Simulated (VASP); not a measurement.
Write the native input for VASP 6.6.1 that does the following.

| Item | Value |
| --- | --- |
| Task | single point |
| Functional | PBE |
| Potentials or basis | VASP PAW PBE potentials, release 64 (Cr_pv) |
| Cutoff | 520 eV |
| k mesh | 24 × 24 × 12 |
| Occupations | fermi-dirac, width 0.1 eV |
| Spin | no spin polarisation |
| Dipole correction | no |
| Further INCAR settings | ALGO = Normal; EDIFF = 1e-06; NBANDS = 19 |

The structure of Cr lies in POSCAR:

```
Cr
1.0
    2.5542249309      0.0000000000      0.0000000000
   -1.2771124655      2.2120236772      0.0000000000
    0.0000000000      0.0000000000      4.5605432012
Cr
2
Direct
    0.3333333333      0.6666666667      0.2500000000
    0.6666666667      0.3333333333      0.7500000000
```

This cell differs from its parent crystal: volume scaled by 1.08.

One way to write it, as run:

INCAR

```
SYSTEM = Cr
ALGO = Normal
EDIFF = 1E-6
ENCUT = 520
GGA = PE
ISIF = 2
ISMEAR = -1
LASPH = .True.
LCHARG = .False.
LREAL = .False.
LWAVE = .False.
NBANDS = 19
NELM = 60
PREC = Accurate
SIGMA = 0.1
```

KPOINTS

```
k-points
0
Gamma
  24 24 12
  0 0 0
```

Potentials or basis: VASP PAW PBE potentials, release 64 (Cr_pv).

Launch:

```console
$ cat potpaw_PBE.64/Cr_pv/POTCAR > POTCAR
$ mpirun -np 1 vasp_std > vasp.out
```

It gave:

| Quantity | Value |
| --- | --- |
| Pressure | -15.7 GPa |
| Band gap on the k mesh | zero (band 12 reaches 10.20 eV, above the bottom of band 13 at 9.07 eV) |

Caveat: the run has no spin polarisation.

It took 2 min on 1 thread of Intel(R) Xeon(R) Platinum 8488C (Sapphire Rapids), with other jobs on the host, peak memory 0.27 GiB.
